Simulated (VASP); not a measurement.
# CoSi: single point with r2SCAN

The system is CoSi.

```
CELL_PARAMETERS angstrom
4.43800 0.00000 0.00000
0.00000 4.43800 0.00000
0.00000 0.00000 4.43800
ATOMIC_POSITIONS crystal
Co 0.14000 0.14000 0.14000
Co 0.36000 0.86000 0.64000
Co 0.64000 0.36000 0.86000
Co 0.86000 0.64000 0.36000
Si 0.84300 0.84300 0.84300
Si 0.65700 0.15700 0.34300
Si 0.34300 0.65700 0.15700
Si 0.15700 0.34300 0.65700
```

```
Program             : VASP 6.6.1
Task                : single point
Functional          : r2SCAN
Potentials or basis : VASP PAW PBE potentials, release 64 (Co, Si)
Cutoff              : 660 eV
k mesh              : 7 × 7 × 7
Occupations         : fermi-dirac, width 0.05 eV
Spin                : no spin polarisation
```

| Item | Value |
| --- | --- |
| Pressure | -7.6 GPa |
| Largest force | 0.240 eV/Å |
| Band gap on the k mesh | zero (filled and empty bands touch) |

Forces on the atoms (eV/Å):
```
Co   0.139  0.139  0.139
Co  -0.139 -0.139  0.139
Co   0.139 -0.139 -0.139
Co  -0.139  0.139 -0.139
Si  -0.024 -0.024 -0.024
Si   0.024  0.024 -0.024
Si  -0.024  0.024  0.024
Si   0.024 -0.024  0.024
```

Levels at points of the mesh, in eV from the Fermi level:
```
           k point  band 22  band 23  band 24  band 25  band 26  band 27  band 28  band 29  band 30  band 31
(0.00, 0.00, 0.00)    -1.01    -0.87    -0.87    -0.05    -0.05    -0.05     2.62     2.62     2.62     3.02
```

Run time: 9.9 min on 1 thread of Oxide Virtual Turin-like Processor (shared host), peak memory 0.26 GiB.

Caveat: the cell stands under tension; the PAW data sets were made with another functional, which shifts forces and pressure a little. Spin polarisation is off, so any magnetic state and its effect on volume and gap are missing.
